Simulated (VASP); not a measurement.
# Sn2H3Br (Cmmm) in VASP: single point with PBE

Aim: the single point of Sn2H3Br with PBE.

Everything below comes from runs of VASP 6.6.1. Logs are shortened: lines on timing, memory, paths and dates and some standing lists are left out, and cuts for length are marked.

## (1) The cell of the first run

It takes space group Cmmm (No. 65, orthorhombic). Conventional cell: a = 6.122 Å, b = 9.878 Å, c = 3.558 Å, α = 90.00°, β = 90.00°, γ = 90.00°. Within 2.7 Å of Sn (site symmetry m2m) lie 5 H at 2.05 to 2.38 Å. H (site symmetry mmm) has 2 Sn at 2.05 Å within 2.7 Å. Within 3.1 Å of H (site symmetry 2/m) lie 4 Sn at 2.38 Å and 2 H at 3.06 Å. Within 3.8 Å of Br (site symmetry mmm) lie 6 Sn at 2.89 to 3.69 Å and 10 H at 3.06 to 3.41 Å and 2 Br at 3.56 Å.

The cell was generated, and may not be a known phase.

## (2) Single point, PBE

Input file INCAR:

```
SYSTEM = Sn2H3Br
PREC     = Accurate       ! precision mode
ENCUT    = 500            ! plane-wave cutoff, eV
EDIFF    = 1E-6           ! SCF threshold, eV
ISMEAR   = 0              ! smearing method
SIGMA    = 0.15           ! smearing width, eV
LREAL    = .False.        ! projectors in reciprocal space
LASPH    = .True.         ! aspherical terms in the spheres
NELM     = 120            ! most SCF steps
ALGO     = Normal         ! electronic algorithm
ISIF     = 2              ! what is computed and relaxed
LWAVE    = .False.        ! write WAVECAR
LCHARG   = .False.        ! write CHGCAR
GGA      = PE             ! functional
NBANDS   = 28             ! bands
GGA_COMPAT= .False.
```

Input file KPOINTS:

```
regular mesh
0
Gamma
  2 2 4
  0 0 0
```

Input file POSCAR:

```
Sn2H3Br
1.0
    3.0612187431     -4.9390200794      0.0000000000
    3.0612187431      4.9390200794      0.0000000000
    0.0000000000      0.0000000000      3.5583974685
Sn H Br
2 3 1
Direct
    0.2077873668      0.7922126332      0.0000000000
    0.7922126332      0.2077873668      0.0000000000
    0.0000000000      0.0000000000      0.0000000000
    0.5000000000      0.0000000000      0.5000000000
    0.0000000000      0.5000000000      0.5000000000
    0.5000000000      0.5000000000      0.0000000000
```

Potentials or basis: VASP PAW PBE potentials, release 64 (Sn_d, H, Br).

The run is started by

```
cat potpaw_PBE.64/Sn_d/POTCAR potpaw_PBE.64/H/POTCAR potpaw_PBE.64/Br/POTCAR > POTCAR
mpirun -np 1 vasp_std > vasp.out
```

OUTCAR:

```text
SYSTEM = Sn2H3Br
   PREC = Accurate
   ENCUT = 500
   EDIFF = 1E-6
   ISMEAR = 0
   LREAL = .False.
   LASPH = .True.
   NELM = 120
   ISIF = 2
   GGA = PE

 ion  position               nearest neighbor table
   1  0.208  0.792  0.000-   3 2.05   6 2.89   2 3.17   2 3.17
   2  0.792  0.208  0.000-   3 2.05   6 2.89   1 3.17   1 3.17
   3  0.000  0.000  0.000-   1 2.05   2 2.05
   4  0.500  0.000  0.500-
   5  0.000  0.500  0.500-
   6  0.500  0.500  0.000-   1 2.89   2 2.89

  LATTYP: Found a base centered orthorhombic cell.
 ALAT       =     6.1224374862
 B/A-ratio  =     1.6134162547
 C/A-ratio  =     0.5812060109

  Lattice vectors:

 A1 = (   3.0612187431,  -4.9390200794,   0.0000000000)
 A2 = (   3.0612187431,   4.9390200794,   0.0000000000)
 A3 = (   0.0000000000,   0.0000000000,   3.5583974685)

Analysis of symmetry for initial positions (statically):
=====================================================================
 Subroutine PRICEL returns:
 Original cell was already a primitive cell.

 Routine SETGRP: Setting up the symmetry group for a
 base centered orthorhombic supercell.

 Subroutine GETGRP returns: Found  8 space group operations
 (whereof  8 operations were pure point group operations)
 out of a pool of  8 trial point group operations.

The static configuration has the point symmetry D_2h.

Analysis of symmetry for dynamics (positions and initial velocities):
=====================================================================
 Subroutine PRICEL returns:
 Original cell was already a primitive cell.

 Routine SETGRP: Setting up the symmetry group for a
 base centered orthorhombic supercell.

 Subroutine GETGRP returns: Found  8 space group operations
 (whereof  8 operations were pure point group operations)
 out of a pool of  8 trial point group operations.

The dynamic configuration has the point symmetry D_2h.

 Subroutine INISYM returns: Found  8 space group operations
 (whereof  8 operations are pure point group operations),
 and found     1 'primitive' translations

----------------------------------------------------------------------------------------

                                     Primitive cell

  volume of cell :     107.6018

[... 79 lines left out ...]
   NELM   =    120;   NELMIN=  2; NELMDL= -5     # of ELM steps
   EDIFF  = 0.1E-05   stopping-criterion for ELM
   LREAL  =      F    real-space projection
   EDIFFG = 0.1E-04   stopping-criterion for IOM
   NSW    =      0    number of steps for IOM
   IBRION =     -1    ionic relax: 0-MD 1-quasi-New 2-CG
   NFREE  =      0    steps in history (QN), initial steepest desc. (CG)
   ISIF   =      2    stress and relaxation
   ISYM   =      2    0-nonsym 1-usesym 2-fastsym
   POTIM  = 0.5000    time-step for ionic-motion
   TEBEG  =    0.0;   TEEND  =   0.0 temperature during run
   PSTRESS=    0.0 pullay stress
   NELECT =      38.0000    total number of electrons
   NUPDOWN=      -1.0000    fix difference up-down
   EMIN   =  10.00;   EMAX   =-10.00  energy-range for DOS
   EFERMI =   0.00;   METHOD = LEGACY
   ISMEAR =     0;   SIGMA  =   0.15  broadening in eV -4-tet -1-fermi 0-gaus
   EFERMI_NEDOS =   21; number of points for ismear=-14 and -15
   IALGO  =     38    algorithm
   IMIX   =      4    mixing-type and parameters
     AMIX     =   0.40;   BMIX     =  1.00
     AMIX_MAG =   1.60;   BMIX_MAG =  1.00
  volume/ion in A,a.u.               =      17.93       121.02
  Fermi-wavevector in a.u.,A,eV,Ry     =   1.157167  2.186729 18.218694  1.339036
  Thomas-Fermi vector in A             =   2.293781
   LORBIT       =      0    0 simple, 1 ext, 2 COOP (PROOUT), +10 PAW based schemes
   GGA     = PE    functional components
   LHFCALC =     F    Hartree Fock is set to
   AEXX    =    0.0000 exact exchange contribution
   IVDW    =     0    specifies the selected vdW correction
   LEPSILON=     F    determine dielectric tensor
   LRPA    =     F    only Hartree local field effects (RPA)
 non-spin polarized calculation
 Gauss-broadening in eV      SIGMA  =   0.15
  energy-cutoff  :      500.00
  volume of cell :      107.60
 maximum number of plane-waves:      2753
   NGX = 21   NGY = 21   NGZ = 13

 number of electron      38.0000018 magnetization

 Free energy of the ion-electron system (eV)
  ---------------------------------------------------
  ext. energy  EPLUGINS =         0.00000000
  ---------------------------------------------------
  free energy    TOTEN  =       -17.89390408 eV

  energy without entropy =      -17.88142576  energy(sigma->0) =      -17.88766492

 E-fermi :   4.0912     XC(G=0):  -9.0327

 val. band max:        3.9191152957   @ k =   0.5000   0.5000   0.5000
 cond. band min:       4.2584585434   @ k =   0.5000   0.0000   0.2500
 fundamental gap:      0.3393432477
 Fermi energy:         4.0911607866

 k-point     1 :       0.0000    0.0000    0.0000
  band No.  band energies     occupation
      1     -17.7425      2.00000
      2     -17.6475      2.00000
      3     -17.6341      2.00000
      4     -17.6302      2.00000
      5     -17.6062      2.00000
      6     -17.5913      2.00000
[... 268 lines left out ...]
     27      11.5823      0.00000
     28      11.9685      0.00000

------------------------ aborting loop because EDIFF is reached ----------------------------------------

  FORCE on cell =-STRESS in cart. coord.  units (eV):
  Direction    XX          YY          ZZ          XY          YZ          ZX
  --------------------------------------------------------------------------------------
  -------------------------------------------------------------------------------------
  Total       -0.0755377      0.2205033      0.2124581     -0.0000000      0.0000000      0.0000000
  in kB       -1.1247462      3.2832660      3.1634742     -0.0000000      0.0000000      0.0000000
  external PRESSURE =       1.7739980 kB  Pullay stress =       0.0000000 kB

 VOLUME and BASIS-vectors are now :
 -----------------------------------------------------------------------------
  energy-cutoff  :      500.00
  volume of cell :      107.60
      direct lattice vectors                 reciprocal lattice vectors
     3.061218743 -4.939020079  0.000000000     0.163333640 -0.101234656  0.000000000
     3.061218743  4.939020079  0.000000000     0.163333640  0.101234656  0.000000000
     0.000000000  0.000000000  3.558397468     0.000000000  0.000000000  0.281025380

 POSITION                                       TOTAL-FORCE (eV/Angst)
 -----------------------------------------------------------------------------------
      3.06122      2.88649      0.00000         0.000000     -0.004736      0.000000
      3.06122     -2.88649      0.00000         0.000000      0.004736     -0.000000
      0.00000      0.00000      0.00000        -0.000000     -0.000000     -0.000000
      1.53061     -2.46951      1.77920        -0.000000     -0.000000     -0.000000
      1.53061      2.46951      1.77920         0.000000     -0.000000     -0.000000
      3.06122      0.00000      0.00000         0.000000     -0.000000     -0.000000
 -----------------------------------------------------------------------------------
    total drift:                                0.000000      0.000000     -0.000000

  FREE ENERGIE OF THE ION-ELECTRON SYSTEM (eV)
  ---------------------------------------------------
  free  energy   TOTEN  =       -17.8939040787 eV

  energy  without entropy=      -17.8814257614  energy(sigma->0) =      -17.88766492
```

OSZICAR:

```text
N       E                     dE             d eps       ncg     rms          rms(c)
DAV:   1     0.326107396613E+03    0.32611E+03   -0.17713E+04   508   0.166E+03
DAV:   2     0.279781312351E+02   -0.29813E+03   -0.28818E+03   508   0.442E+02
DAV:   3    -0.165711362165E+02   -0.44549E+02   -0.43755E+02   588   0.148E+02
DAV:   4    -0.185768688488E+02   -0.20057E+01   -0.19994E+01   584   0.342E+01
DAV:   5    -0.186268887394E+02   -0.50020E-01   -0.50013E-01   612   0.568E+00    0.549E+00
DAV:   6    -0.179789119774E+02    0.64798E+00   -0.66858E-01   684   0.574E+00    0.284E+00
DAV:   7    -0.178891587703E+02    0.89753E-01   -0.55231E-01   640   0.344E+00    0.863E-01
DAV:   8    -0.178959868115E+02   -0.68280E-02   -0.85962E-02   616   0.238E+00    0.255E-01
DAV:   9    -0.178932890558E+02    0.26978E-02   -0.86174E-03   592   0.777E-01    0.109E-01
DAV:  10    -0.178939135130E+02   -0.62446E-03   -0.32399E-03   692   0.317E-01    0.824E-02
DAV:  11    -0.178938886219E+02    0.24891E-04   -0.33390E-04   556   0.110E-01    0.619E-02
DAV:  12    -0.178939124112E+02   -0.23789E-04   -0.58763E-05   552   0.409E-02    0.204E-02
DAV:  13    -0.178939046420E+02    0.77693E-05   -0.87758E-05   628   0.704E-02    0.230E-02
DAV:  14    -0.178939042187E+02    0.42323E-06   -0.10633E-05   480   0.166E-02    0.815E-03
DAV:  15    -0.178939040787E+02    0.14005E-06   -0.11952E-06   404   0.509E-03
   1 F= -.17893904E+02 E0= -.17887665E+02  d E =-.124783E-01
```

Wall time 37 s (1 thread of Intel Xeon 8481C, shared host); peak memory 0.21 GiB.

What came out:

```
Free energy            : -17.8939 eV
Pressure               : 0.2 GPa
Largest force          : 0.005 eV/Å
Band gap on the k mesh : zero (bands 19 and 20 overlap by 3.64 eV)
```

Forces in eV/Å, atoms in the order of the input:
```
Sn   0.000 -0.005  0.000
Sn   0.000  0.005  0.000
H    0.000  0.000  0.000
H    0.000  0.000  0.000
H    0.000  0.000  0.000
Br   0.000  0.000  0.000
```

Levels at points of the mesh, in eV from the Fermi level:
```
           k point  band 17  band 18  band 19  band 20  band 21  band 22
(0.00, 0.00, 0.00)    -2.99    -1.01     1.76     3.04     3.49     3.90
(0.50, 0.00, 0.00)    -1.66    -0.92     0.68     1.31     3.18     3.54
(0.50, 0.50, 0.00)    -2.09    -0.88     0.65     2.80     3.37     3.88
(0.00, 0.00, 0.50)    -2.75    -2.72    -2.45    -1.89    -0.78     3.83
(0.50, 0.00, 0.50)    -2.88    -1.75    -0.59     1.07     1.96     2.74
(0.50, 0.50, 0.50)    -2.79    -2.04    -1.19    -1.16    -0.17     4.13
```

Caveat: the k points lie up to 0.60 Å⁻¹ apart, too coarse for converged energies and pressures of a metal; spin-orbit coupling is left out, which moves the levels of the heavy elements.

The gap in the log of VASP goes by the Fermi energy; the results here count the filled bands.